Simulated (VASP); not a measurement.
# TiO2 (Pbcn) in VASP: single point with r2SCAN

Aim: the single point of TiO2 with r2SCAN.

All numbers are computed with VASP 6.6.1; they aren't measurements. Logs are shortened: lines on timing, memory, paths and dates and some standing lists are left out, and cuts for length are marked.

## (1) The cell of the first run

Symmetry: Pbcn, No. 60, orthorhombic system. The conventional cell has a = 4.539 Å, b = 5.504 Å, c = 4.888 Å, α = 90.00°, β = 90.00°, γ = 90.00°. Within 2.5 Å of Ti (site symmetry 2) lie 6 O at 1.87 to 2.09 Å. Within 3.0 Å of O (site symmetry 1) lie 3 Ti at 1.87 to 2.09 Å and 12 O at 2.57 to 2.96 Å.

## (2) Single point, r2SCAN

Contents of POSCAR:

```
TiO2
1.0
    4.5388148047      0.0000000000      0.0000000000
    0.0000000000      5.5036278199      0.0000000000
    0.0000000000      0.0000000000      4.8883417549
Ti O
4 8
Direct
    0.5000000000      0.6756004986      0.7500000000
    0.0000000000      0.8243995014      0.2500000000
    0.5000000000      0.3243995014      0.2500000000
    0.0000000000      0.1756004986      0.7500000000
    0.7291187923      0.6178035748      0.0807592343
    0.2291187923      0.8821964252      0.9192407657
    0.7708812077      0.8821964252      0.5807592343
    0.2708812077      0.6178035748      0.4192407657
    0.7291187923      0.3821964252      0.5807592343
    0.2291187923      0.1178035748      0.4192407657
    0.7708812077      0.1178035748      0.0807592343
    0.2708812077      0.3821964252      0.9192407657
```

Contents of INCAR.step1:

```
SYSTEM = TiO2
  ALGO = Normal
  EDIFF = 1E-4
  ENCUT = 520
  GGA = PE
  ISMEAR = 0
  LASPH = .TRUE.
  LCHARG = .FALSE.
  LREAL = .FALSE.
  LWAVE = .TRUE.
  NBANDS = 60
  NELM = 80
  PREC = Accurate
  SIGMA = 0.02
```

Contents of INCAR.step2:

```
SYSTEM = TiO2
  ALGO = Normal
  EDIFF = 1E-6
  ENCUT = 520
  ISIF = 2
  ISMEAR = 0
  ISTART = 1
  LASPH = .TRUE.
  LCHARG = .FALSE.
  LMIXTAU = .TRUE.
  LREAL = .FALSE.
  LWAVE = .FALSE.
  METAGGA = R2SCAN
  NBANDS = 60
  NELM = 80
  PREC = Accurate
  SIGMA = 0.02
```

Contents of KPOINTS:

```
k-points
0
G
  6 4 6
  0 0 0
```

Potentials or basis: VASP PAW PBE potentials, release 64 (Ti_sv, O).

Launch:

```console
cat potpaw_PBE.64/Ti_sv/POTCAR potpaw_PBE.64/O/POTCAR > POTCAR
cp INCAR.step1 INCAR
mpirun -np 1 vasp_std > vasp.out
cp INCAR.step2 INCAR
mpirun -np 1 vasp_std > vasp.out
```

OUTCAR:

```text
SYSTEM = TiO2
   EDIFF = 1E-6
   ENCUT = 520
   ISIF = 2
   ISMEAR = 0
   ISTART = 1
   LASPH = .TRUE.
   LREAL = .FALSE.
   METAGGA = R2SCAN
   NELM = 80
   PREC = Accurate

 ion  position               nearest neighbor table
   1  0.500  0.676  0.750-   6 1.87   7 1.87   5 1.95   8 1.95   9 2.09  12 2.09
   2  0.000  0.824  0.250-   5 1.87   8 1.87   7 1.95   6 1.95  10 2.09  11 2.09
   3  0.500  0.324  0.250-  10 1.87  11 1.87   9 1.95  12 1.95   5 2.09   8 2.09
   4  0.000  0.176  0.750-   9 1.87  12 1.87  11 1.95  10 1.95   6 2.09   7 2.09
   5  0.729  0.618  0.081-   2 1.87   1 1.95   3 2.09
   6  0.229  0.882  0.919-   1 1.87   2 1.95   4 2.09
   7  0.771  0.882  0.581-   1 1.87   2 1.95   4 2.09
   8  0.271  0.618  0.419-   2 1.87   1 1.95   3 2.09
   9  0.729  0.382  0.581-   4 1.87   3 1.95   1 2.09
  10  0.229  0.118  0.419-   3 1.87   4 1.95   2 2.09
  11  0.771  0.118  0.081-   3 1.87   4 1.95   2 2.09
  12  0.271  0.382  0.919-   4 1.87   3 1.95   1 2.09

  LATTYP: Found a simple orthorhombic cell.
 ALAT       =     4.5388148047
 B/A-ratio  =     1.0770084185
 C/A-ratio  =     1.2125693726

  Lattice vectors:

 A1 = (  -4.5388148047,   0.0000000000,   0.0000000000)
 A2 = (   0.0000000000,   0.0000000000,   4.8883417549)
 A3 = (   0.0000000000,   5.5036278199,   0.0000000000)

Analysis of symmetry for initial positions (statically):
=====================================================================
 Subroutine PRICEL returns:
 Original cell was already a primitive cell.

 Routine SETGRP: Setting up the symmetry group for a
 simple orthorhombic supercell.

 Subroutine GETGRP returns: Found  8 space group operations
 (whereof  2 operations were pure point group operations)
 out of a pool of  8 trial point group operations.

The static configuration has the point symmetry S_2 .
 The point group associated with its full space group is D_2h.

Analysis of symmetry for dynamics (positions and initial velocities):
=====================================================================
 Subroutine PRICEL returns:
 Original cell was already a primitive cell.

 Routine SETGRP: Setting up the symmetry group for a
 simple orthorhombic supercell.

 Subroutine GETGRP returns: Found  8 space group operations
 (whereof  2 operations were pure point group operations)
 out of a pool of  8 trial point group operations.

The dynamic configuration has the point symmetry S_2 .
 The point group associated with its full space group is D_2h.

 Subroutine INISYM returns: Found  8 space group operations
 (whereof  2 operations are pure point group operations),
 and found     1 'primitive' translations

----------------------------------------------------------------------------------------

                                     Primitive cell

  volume of cell :     122.1105

  direct lattice vectors                    reciprocal lattice vectors
     4.538814805  0.000000000  0.000000000     0.220321834  0.000000000  0.000000000
     0.000000000  5.503627820  0.000000000     0.000000000  0.181698333  0.000000000
     0.000000000  0.000000000  4.888341755     0.000000000  0.000000000  0.204568349

  length of vectors
     4.538814805  5.503627820  4.888341755     0.220321834  0.181698333  0.204568349

  position of ions in fractional coordinates (direct lattice)
     0.500000000  0.675600499  0.750000000
     0.000000000  0.824399501  0.250000000
     0.500000000  0.324399501  0.250000000
     0.000000000  0.175600499  0.750000000
     0.729118792  0.617803575  0.080759234
     0.229118792  0.882196425  0.919240766
     0.770881208  0.882196425  0.580759234
     0.270881208  0.617803575  0.419240766
     0.729118792  0.382196425  0.580759234
     0.229118792  0.117803575  0.419240766
     0.770881208  0.117803575  0.080759234
     0.270881208  0.382196425  0.919240766

  ion indices of the primitive-cell ions
   primitive index   ion index
                 1           1
                 2           2
                 3           3
                 4           4
                 5           5
                 6           6
                 7           7
                 8           8
                 9           9
                10          10
                11          11
                12          12

----------------------------------------------------------------------------------------

 KPOINTS: k-points

Automatic generation of k-mesh.
 Grid dimensions read from file:
 generate k-points for:    6    4    6

 Generating k-lattice:

  Cartesian coordinates                     Fractional coordinates (reciprocal lattice)
     0.036720306  0.000000000  0.000000000     0.166666667  0.000000000  0.000000000
     0.000000000  0.045424583  0.000000000     0.000000000  0.250000000  0.000000000
     0.000000000  0.000000000  0.034094725     0.000000000  0.000000000  0.166666667

  Length of vectors
     0.036720306  0.045424583  0.034094725

  Shift w.r.t. Gamma in fractional coordinates (k-lattice)
     0.000000000  0.000000000  0.000000000

 Subroutine IBZKPT returns following result:
 ===========================================

 Found     48 irreducible k-points:

 Following reciprocal coordinates:
            Coordinates               Weight
  0.000000  0.000000  0.000000      1.000000
  0.166667  0.000000  0.000000      2.000000
  0.333333  0.000000  0.000000      2.000000
  0.500000  0.000000  0.000000      1.000000
  0.000000  0.250000  0.000000      2.000000
  0.166667  0.250000  0.000000      4.000000
[... 16 lines left out ...]
  0.333333  0.500000  0.166667      4.000000
  0.500000  0.500000  0.166667      2.000000
 [... further k-points ...]
   k-points           NKPTS =     48   k-points in BZ     NKDIM =     48   number of bands    NBANDS=     60
   number of dos      NEDOS =    301   number of ions     NIONS =     12
   total plane-waves  NPLWV =  54432
   dimension x,y,z NGX =    36 NGY =   42 NGZ =   36
   dimension x,y,z NGXF=    72 NGYF=   84 NGZF=   72
   ions per type =               4   8
   NGX,Y,Z   is equivalent  to a cutoff of  13.19, 12.69, 12.24 a.u.
   NGXF,Y,Z  is equivalent  to a cutoff of  26.37, 25.37, 24.49 a.u.
 SYSTEM =  TiO2
   PREC   = accura    normal or accurate (medium, high low for compatibility)
   ISTART =      1    job   : 0-new  1-cont  2-samecut
   ICHARG =      0    charge: 1-file 2-atom 10-const
   ISPIN  =      1    spin polarized calculation?
   LNONCOLLINEAR =      F non collinear calculations
   LSORBIT =      F    spin-orbit coupling
   LASPH  =      T    aspherical Exc in radial PAW
   ENCUT  =  520.0 eV  38.22 Ry    6.18 a.u.   8.44 10.23  9.09*2*pi/ulx,y,z
   NELM   =     80;   NELMIN=  2; NELMDL=  0     # of ELM steps
   EDIFF  = 0.1E-05   stopping-criterion for ELM
   LREAL  =      F    real-space projection
   EDIFFG = 0.1E-04   stopping-criterion for IOM
   NSW    =      0    number of steps for IOM
   IBRION =     -1    ionic relax: 0-MD 1-quasi-New 2-CG
   NFREE  =      0    steps in history (QN), initial steepest desc. (CG)
   ISIF   =      2    stress and relaxation
   ISYM   =      2    0-nonsym 1-usesym 2-fastsym
   POTIM  = 0.5000    time-step for ionic-motion
   TEBEG  =    0.0;   TEEND  =   0.0 temperature during run
   PSTRESS=    0.0 pullay stress
   NELECT =      96.0000    total number of electrons
   NUPDOWN=      -1.0000    fix difference up-down
   EMIN   =  10.00;   EMAX   =-10.00  energy-range for DOS
   EFERMI =   0.00;   METHOD = LEGACY
   ISMEAR =     0;   SIGMA  =   0.02  broadening in eV -4-tet -1-fermi 0-gaus
   EFERMI_NEDOS =   21; number of points for ismear=-14 and -15
   IALGO  =     38    algorithm
   IMIX   =      4    mixing-type and parameters
     AMIX     =   0.40;   BMIX     =  1.00
     AMIX_MAG =   1.60;   BMIX_MAG =  1.00
  volume/ion in A,a.u.               =      10.18        68.67
  Fermi-wavevector in a.u.,A,eV,Ry     =   1.510941  2.855265 31.061327  2.282943
  Thomas-Fermi vector in A             =   2.621064
   LORBIT       =      0    0 simple, 1 ext, 2 COOP (PROOUT), +10 PAW based schemes
   METAGGA = R2SCAN    functional components
   LHFCALC =     F    Hartree Fock is set to
   AEXX    =    0.0000 exact exchange contribution
   IVDW    =     0    specifies the selected vdW correction
   LEPSILON=     F    determine dielectric tensor
   LRPA    =     F    only Hartree local field effects (RPA)
 non-spin polarized calculation
 Gauss-broadening in eV      SIGMA  =   0.02
  energy-cutoff  :      520.00
  volume of cell :      122.11
 maximum number of plane-waves:      3312
 NGX is ok and might be reduce to    36

 number of electron      96.0000006 magnetization

 Free energy of the ion-electron system (eV)
  ---------------------------------------------------
  ext. energy  EPLUGINS =         0.00000000
  ---------------------------------------------------
  free energy    TOTEN  =      -139.62354773 eV

  energy without entropy =     -139.62354773  energy(sigma->0) =     -139.62354773

 E-fermi :   4.4783     XC(G=0): -12.3168

 val. band max:        4.3800482728   @ k =   0.0000   0.0000   0.0000
 cond. band min:       7.4532837914   @ k =   0.0000   0.0000   0.5000
 fundamental gap:      3.0732355186
 Fermi energy:         4.4782650527

 k-point     1 :       0.0000    0.0000    0.0000
  band No.  band energies     occupation
      1     -54.1955      2.00000
      2     -54.1712      2.00000
      3     -54.1653      2.00000
      4     -54.1586      2.00000
      5     -29.6035      2.00000
      6     -29.5177      2.00000
[... 52 lines left out ...]
     59       9.3021      0.00000
     60       9.5683      0.00000

 k-point     2 :       0.1667    0.0000    0.0000
  band No.  band energies     occupation
      1     -54.1939      2.00000
      2     -54.1729      2.00000
      3     -54.1648      2.00000
      4     -54.1590      2.00000
      5     -29.5912      2.00000
      6     -29.5121      2.00000
[... 52 lines left out ...]
     59       9.2083      0.00000
     60       9.4197      0.00000

 k-point     3 :       0.3333    0.0000    0.0000
  band No.  band energies     occupation
      1     -54.1894      2.00000
      2     -54.1773      2.00000
      3     -54.1636      2.00000
      4     -54.1602      2.00000
      5     -29.5576      2.00000
      6     -29.4920      2.00000
[... 1312 lines left out ...]
     59       9.1047      0.00000
     60       9.1179      0.00000

 k-point    24 :       0.5000    0.5000    0.1667
  band No.  band energies     occupation
      1     -54.1817      2.00000
      2     -54.1817      2.00000
      3     -54.1635      2.00000
      4     -54.1635      2.00000
      5     -29.5512      2.00000
      6     -29.5512      2.00000
[... 52 lines left out ...]
     59       8.9380      0.00000
     60       8.9380      0.00000

 [... further k-points ...]

------------------------ aborting loop because EDIFF is reached ----------------------------------------

  FORCE on cell =-STRESS in cart. coord.  units (eV):
  Direction    XX          YY          ZZ          XY          YZ          ZX
  --------------------------------------------------------------------------------------
  -------------------------------------------------------------------------------------
  Total        1.8662371      1.6262920      1.9173583      0.0000000      0.0000000     -0.0000000
  in kB       24.4863652     21.3381134     25.1571121      0.0000000      0.0000000     -0.0000000
  external PRESSURE =      23.6605302 kB  Pullay stress =       0.0000000 kB

 VOLUME and BASIS-vectors are now :
 -----------------------------------------------------------------------------
  energy-cutoff  :      520.00
  volume of cell :      122.11
      direct lattice vectors                 reciprocal lattice vectors
     4.538814805  0.000000000  0.000000000     0.220321834  0.000000000  0.000000000
     0.000000000  5.503627820  0.000000000     0.000000000  0.181698333  0.000000000
     0.000000000  0.000000000  4.888341755     0.000000000  0.000000000  0.204568349

 POSITION                                       TOTAL-FORCE (eV/Angst)
 -----------------------------------------------------------------------------------
      2.26941      3.71825      3.66626         0.000000     -0.104690     -0.000000
      0.00000      4.53719      1.22209         0.000000      0.104690     -0.000000
      2.26941      1.78537      1.22209         0.000000      0.104690     -0.000000
      0.00000      0.96644      3.66626         0.000000     -0.104690     -0.000000
      3.30934      3.40016      0.39478        -0.032319     -0.066011     -0.003056
      1.03993      4.85528      4.49356        -0.032319      0.066011      0.003056
      3.49889      4.85528      2.83895         0.032319      0.066011     -0.003056
      1.22948      3.40016      2.04939         0.032319     -0.066011      0.003056
      3.30934      2.10347      2.83895        -0.032319      0.066011     -0.003056
      1.03993      0.64835      2.04939        -0.032319     -0.066011      0.003056
      3.49889      0.64835      0.39478         0.032319     -0.066011     -0.003056
      1.22948      2.10347      4.49356         0.032319      0.066011      0.003056
 -----------------------------------------------------------------------------------
    total drift:                               -0.000000      0.000000     -0.000000

  FREE ENERGIE OF THE ION-ELECTRON SYSTEM (eV)
  ---------------------------------------------------
  free  energy   TOTEN  =      -139.6235477254 eV

  energy  without entropy=     -139.6235477254  energy(sigma->0) =     -139.62354773
```

Run time: 29 min. Hardware: 1 thread of Intel Xeon 8259CL, shared host; peak memory 0.4 GiB.

Results:

| Item | Value |
| --- | --- |
| Free energy | -139.6235 eV |
| Pressure | 2.4 GPa |
| Largest force | 0.105 eV/Å |
| Band gap on the k mesh | 3.07 eV (least direct gap 3.11 eV) |

Forces on the atoms (eV/Å):
```
Ti   0.000 -0.105  0.000
Ti   0.000  0.105  0.000
Ti   0.000  0.105  0.000
Ti   0.000 -0.105  0.000
O   -0.032 -0.066 -0.003
O   -0.032  0.066  0.003
O    0.032  0.066 -0.003
O    0.032 -0.066  0.003
O   -0.032  0.066 -0.003
O   -0.032 -0.066  0.003
O    0.032 -0.066 -0.003
O    0.032  0.066  0.003
```

Stress tensor (GPa, compression positive):
```
2.45 0.00 0.00
0.00 2.13 0.00
0.00 0.00 2.52
```

Levels at points of the mesh, in eV from the valence-band top:
```tsv
k point	band 44	band 45	band 46	band 47	band 48	band 49	band 50	band 51	band 52	band 53
(0.00, 0.00, 0.00)	-0.55	-0.51	-0.45	-0.03	0.00	3.11	3.13	3.25	3.29	3.31
(0.50, 0.00, 0.00)	-1.33	-0.49	-0.49	-0.25	-0.25	3.58	3.58	3.71	3.71	4.03
(0.00, 0.50, 0.00)	-1.30	-1.24	-1.24	-0.14	-0.14	3.23	3.23	3.65	3.65	3.76
(0.50, 0.50, 0.00)	-1.09	-0.55	-0.55	-0.36	-0.36	3.43	3.43	3.45	3.45	3.68
(0.00, 0.00, 0.50)	-1.07	-0.41	-0.41	-0.30	-0.30	3.07	3.07	3.51	3.51	4.00
(0.50, 0.00, 0.50)	-1.30	-0.51	-0.51	-0.51	-0.51	3.42	3.42	3.42	3.42	4.01
(0.00, 0.50, 0.50)	-1.73	-0.44	-0.44	-0.44	-0.44	3.36	3.36	3.36	3.36	4.17
(0.50, 0.50, 0.50)	-1.30	-0.82	-0.82	-0.82	-0.82	3.45	3.45	3.45	3.45	3.93
```

Caveat: the PAW data sets were made with another functional, which shifts forces and pressure a little. A k mesh can miss the band edges.
